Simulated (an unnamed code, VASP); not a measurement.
## One calculation of SiGe, two programs

The input INCAR:

```
SYSTEM = SiGe
PREC = Accurate
ENCUT = 520
EDIFF = 1E-7
ISMEAR = 0
SIGMA = 0.03
LREAL = .FALSE.
LASPH = .TRUE.
NELM = 80
ALGO = Normal
ISIF = 2
LWAVE = .FALSE.
LCHARG = .FALSE.
GGA = CA
NBANDS = 26
```

Contents of KPOINTS:

```
Automatic mesh
0
G
  12 12 6
  0 0 0
```

The input POSCAR:

```
SiGe
1.0
    3.8694935620      0.0000000000      0.0000000000
   -1.9347467810      3.3510797245      0.0000000000
    0.0000000000      0.0000000000      6.3947485195
Si Ge
2 2
Direct
    0.6666666667      0.3333333333      0.8745031008
    0.3333333333      0.6666666667      0.3745031008
    0.6666666667      0.3333333333      0.5004958992
    0.3333333333      0.6666666667      0.0004958992
```

Input for the unnamed code:

```yaml
crystal:
  lattice:
    - [3.869493562, 0.0, 0.0]
    - [-1.934746781, 3.3510797245, 0.0]
    - [0.0, 0.0, 6.3947485195]
  atoms:
    - { symbol: Si, position: [0.6666666667, 0.3333333333, 0.8745031008] }
    - { symbol: Si, position: [0.3333333333, 0.6666666667, 0.3745031008] }
    - { symbol: Ge, position: [0.6666666667, 0.3333333333, 0.5004958992] }
    - { symbol: Ge, position: [0.3333333333, 0.6666666667, 0.0004958992] }
basis:
  ecutwfc: 420
kpoints:
  mp_grid: { grid: [12, 12, 6] }
hamiltonian:
  xc: lda
  pseudopotentials: { kind: paw, paw: { folder: soft_1 } }
scf:
  occupations: { method: gaussian, width: 0.03 }
output:
  forces: true
  stress: true
  eigenvalues: true
  write_density: true
  write_potential: true
  elf: true
  volumetric_format: npy
```

Alike in both runs: task single point; functional LDA; k mesh 12 × 12 × 6; occupations gaussian, width 0.03 eV; no spin polarisation.

```csv
,VASP,unnamed code
version,VASP 6.6.1,unnamed code
potentials or method,"VASP PAW LDA potentials, release 64 (Si, Ge_d), cutoff 520 eV","scalar-relativistic, plane waves, PAW"
valence electrons in the cell,36,36
```

VASP gave:

* gap on the k mesh at the Fermi level (eV): 0.32
* least direct gap on the mesh (eV): 0.44
* pressure (GPa): 0.1

Task: Which values does the unnamed code return?

Result: gap on the k mesh at the Fermi level (eV): 0.32; least direct gap on the mesh (eV): 0.43; pressure (GPa): 0.0.

LDA's correlation is that of Perdew and Zunger in VASP and of Perdew and Wang (1992) in the unnamed code.

How long it took:

|  | unnamed code | VASP |
| --- | --- | --- |
| wall time | 36 s | not given |
| run on | 1 thread | 1 core |
| processor | Arm Neoverse N1 | Intel Xeon Platinum 8375C (Ice Lake) |
| launch command | `dft run input.yaml --threads 1 --pin off --max-ram 2048MiB --backend cpu --events-out ev --progress --plain --runs-dir out` | `mpirun -np 1 vasp_std > vasp.out` |

Each time is that of a single run on a host shared with other jobs, which can slow it. A run may also have computed things that aren't shown. The unnamed code was a development build. These times show the scale of the cost.
